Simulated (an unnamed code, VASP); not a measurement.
One calculation of SiC, two programs

```
Si C
1.0
     0.00000   -2.16441   -2.31592
     0.00000    2.16441   -2.31592
     4.32882    0.00000    0.00000
Si C
2 2
Direct
  0.50554 0.50554 0.50000
  0.99446 0.99446 0.00000
  0.00375 0.49625 0.25000
  0.49625 0.00375 0.75000
```

Change from the starting cell: mode 4 frozen in at -0.024 Å, normal strain along y +0.0700.

Alike in both runs: task single point; functional LDA; k mesh 10 × 10 × 6; occupations gaussian, width 0.05 eV; no spin polarisation.

|  | VASP | unnamed code |
| --- | --- | --- |
| version | VASP 6.6.1 | unnamed code |
| potentials or method | VASP PAW LDA potentials, release 64 (Si, C), cutoff 600 eV | scalar-relativistic, plane waves, PAW |
| valence electrons in the cell | 16 | 16 |

```csv
,VASP,unnamed code,unnamed code less VASP
gap on the k mesh at the Fermi level (eV),0.99,1.00,+0.013
least direct gap on the mesh (eV),0.99,1.00,+0.013
pressure (GPa),-13.6,-13.9,-0.22
"traceless stress, the component that is largest in VASP (GPa)",-13.15,-13.15,-0.002
rms of the force components (eV/Å),0.140,0.140,+0.0001
```

LDA's correlation is that of Perdew and Zunger in VASP and of Perdew and Wang (1992) in the unnamed code. Atom by atom the forces differ by 0.000 eV/Å (rms over components).

Run times:

|  | VASP | unnamed code |
| --- | --- | --- |
| wall time | not given | 2.8 s |
| run on | 1 core | 1 thread |
| processor | Intel Xeon 6975P-C | AMD EPYC 9R45 (Zen 5) |
| launch command | `mpirun -np 1 vasp_std > vasp.out` | `dft run input.yaml --threads 1 --pin off --max-ram 2048MiB --backend cpu --events-out ev --progress --plain --runs-dir out` |

Each time is that of a single run on a host shared with other jobs, which can slow it. A run may also have computed things that aren't shown. The unnamed code was a development build.
